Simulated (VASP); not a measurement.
Input of a VASP 6.6.1 run:

Contents of INCAR:

```
SYSTEM = HfO2
PREC     = Accurate       ! precision mode
ENCUT    = 520            ! plane-wave cutoff, eV
EDIFF    = 1E-6           ! SCF threshold, eV
ISMEAR   = 0              ! smearing method
SIGMA    = 0.01           ! smearing width, eV
LREAL    = .False.        ! projectors in reciprocal space
LASPH    = .True.         ! aspherical terms in the spheres
NELM     = 80             ! most SCF steps
ALGO     = Normal         ! electronic algorithm
ISIF     = 2              ! what is computed and relaxed
LWAVE    = .False.        ! write WAVECAR
LCHARG   = .True.         ! write CHGCAR
LDIPOL   = .True.       
IDIPOL   = 3            
DIPOL    = 0.5 0.5 0.307
GGA      = PE             ! functional
LELF     = .True.         ! ELF
LVHAR    = .True.       
LVACPOTAV= .True.       
NBANDS   = 18             ! bands
```

The input KPOINTS:

```
regular mesh
0
Gamma
  9 9 1
  0 0 0
```

The input POSCAR:

```
HfO2
1.0
    3.2321282090      0.0000000000      0.0000000000
   -1.6160641045      2.7991051373      0.0000000000
    0.0000000000      0.0000000000     29.2760023432
Hf O
1 2
Direct
    0.0000000000      0.0000000000      0.3074190217
    0.3333333333      0.6666666667      0.3401968220
    0.6666666667      0.3333333333      0.2746412214
```

Potentials or basis: VASP PAW PBE potentials, release 64 (Hf_pv, O).

Run with:

```console
$ cat potpaw_PBE.64/Hf_pv/POTCAR potpaw_PBE.64/O/POTCAR > POTCAR
$ mpirun -np 1 vasp_std > vasp.out
```

Q: What does it give for the band gap on the k mesh?

A: 4.98 eV (least direct gap 5.18 eV).

Q: What does it give for the largest force?

A: 0.138 eV/Å.

Forces in eV/Å, atoms in the order of the input:
```
Hf   0.000  0.000  0.000
O    0.000  0.000  0.138
O    0.000  0.000 -0.138
```

Caveat: spin-orbit coupling is left out, which moves the levels of the heavy elements.

The PBE single point behind this (3 atoms in its input) took 43 s on one MPI rank of Intel Xeon 6975P-C (Granite Rapids). The host was shared, so the time is rough.
